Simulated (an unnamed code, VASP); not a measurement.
# TlBr: VASP beside the unnamed code

The input INCAR:

```
  ALGO = Normal
  EDIFF = 1E-6
  ENCUT = 500
  GGA = PS
  GGA_COMPAT = F
  ISIF = 2
  ISMEAR = -1
  LASPH = T
  LCHARG = T
  LELF = T
  LREAL = F
  LVHAR = T
  LWAVE = F
  NBANDS = 17
  NELM = 120
  PREC = Accurate
  SIGMA = 0.05
```

Contents of KPOINTS:

```
k-points
0
Gamma
  7 7 7
```

POSCAR

```
TlBr
1.0
    3.9262096223      0.0000000000      0.0000000000
    0.0000000000      3.9262096223      0.0000000000
    0.0000000000      0.0000000000      3.9262096223
Tl Br
1 1
Direct
    0.0000000000      0.0000000000      0.0000000000
    0.5000000000      0.5000000000      0.5000000000
```

File input.yaml:

```yaml
crystal:
  lattice:
    - [3.9262096223, 0.0, 0.0]
    - [0.0, 3.9262096223, 0.0]
    - [0.0, 0.0, 3.9262096223]
  atoms:
    - { symbol: Tl, position: [0.0, 0.0, 0.0] }
    - { symbol: Br, position: [0.5, 0.5, 0.5] }
kpoints:
  mp_grid: { grid: [7, 7, 7] }
scf:
  occupations: { method: fermi_dirac, width: 0.05 }
hamiltonian:
  xc: pbesol
  pseudopotentials: { kind: all_electron, lapw: { basis_error: 0.0005 } }
output:
  forces: true
  stress: true
  eigenvalues: true
```

Change from the starting cell: volume scaled by 0.96.

Alike in both runs: task single point; functional PBEsol; k mesh 7 × 7 × 7; occupations fermi-dirac, width 0.05 eV; no spin polarisation.

|  | VASP | unnamed code |
| --- | --- | --- |
| version | VASP 6.6.1 | unnamed code |
| potentials or method | VASP PAW PBE potentials, release 64 (Tl_d, Br), cutoff 500 eV | all-electron LAPW, scalar-relativistic |

```csv
,VASP,unnamed code,unnamed code less VASP
gap on the k mesh at the Fermi level (eV),2.13,2.13,-0.003
least direct gap on the mesh (eV),2.13,2.13,-0.003
pressure (GPa),-0.3,-0.2,+0.03
```

VASP's potentials were made for PBE, not for PBEsol. The unnamed code ran all-electron here, and VASP with PAW potentials.

Neither program's run includes spin-orbit coupling.

How long it took:

- unnamed code: 6 s of wall time on 1 thread of an Arm Neoverse V2, started by `dft run input.yaml --threads 1 --pin off --max-ram 3072MiB --backend cpu --events-out ev --progress --plain --runs-dir out`.

Each time is that of a single run on a shared host, so it is rough. A run may also have computed things that aren't shown. The unnamed code was a development build.
